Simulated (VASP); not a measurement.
**Rh: single point with PBEsol**

Crystal: Rh.

```xyz
2
Lattice="2.6887 0.0000 -0.2017 -1.3444 2.3285 0.1008 -0.3247 0.0000 4.3290" Properties=species:S:1:pos:R:3 pbc="T T T"
Rh    1.1009    0.7762    3.1459
Rh   -0.0812    1.5523    1.0823
```

This cell differs from its parent crystal: strain -0.1500 x Voigt [0, 0, 0, 0, 1, 0].

```yaml
Program: VASP 6.6.1
Task: single point
Functional: PBEsol
Potentials_or_basis: VASP PAW PBE potentials, release 64 (Rh_pv)
Cutoff: 520 eV
k_mesh: 24 × 24 × 14
Occupations: gaussian, width 0.15 eV
Spin: no spin polarisation
Dipole_correction: no
Further_INCAR_settings: ALGO = Fast; EDIFF = 1e-07; NBANDS = 22
```

| Item | Value |
| --- | --- |
| Pressure | 5.0 GPa |
| Largest force | 0.393 eV/Å |
| Band gap on the k mesh | zero (bands 15 and 16 overlap by 2.36 eV) |

Forces on the atoms (eV/Å):
```
Rh   0.000 -0.393  0.000
Rh   0.000  0.393  0.000
```

Stress tensor (GPa, compression positive):
```
 3.87  0.00 13.02
 0.00  0.64  0.00
13.02  0.00 10.43
```

Levels at points of the mesh, in eV from the Fermi level:
| k point | band 12 | band 13 | band 14 | band 15 | band 16 | band 17 | band 18 | band 19 |
| --- | --- | --- | --- | --- | --- | --- | --- | --- |
| (0.00, 0.00, 0.00) | -2.69 | -2.54 | -2.01 | -1.56 | -0.08 | 0.05 | 0.78 | 9.08 |
| (0.50, 0.00, 0.00) | -2.25 | -1.69 | 0.46 | 0.61 | 0.75 | 3.09 | 5.17 | 8.97 |
| (0.00, 0.50, 0.00) | -2.37 | -1.60 | 0.39 | 0.47 | 0.70 | 3.05 | 5.18 | 10.50 |
| (0.00, 0.00, 0.50) | -3.27 | -2.67 | -2.67 | -1.15 | -1.15 | 0.14 | 0.14 | 15.09 |
| (0.50, 0.00, 0.50) | -1.58 | -0.56 | -0.34 | 0.40 | 0.79 | 2.17 | 3.49 | 8.32 |
| (0.00, 0.50, 0.50) | -1.75 | -0.32 | -0.32 | 0.64 | 0.64 | 2.69 | 2.69 | 9.48 |

Run time: 7.1 min on 1 thread of Intel(R) Xeon(R) 6975P-C (Granite Rapids), on a shared host, peak memory 0.95 GiB.

Caveat: the cell differs from its parent crystal (strain -0.1500 x Voigt [0, 0, 0, 0, 1, 0]); the stress differs along the axes, from 1 to 10 GPa; the PAW data sets were made with another functional, which shifts forces and pressure a little.
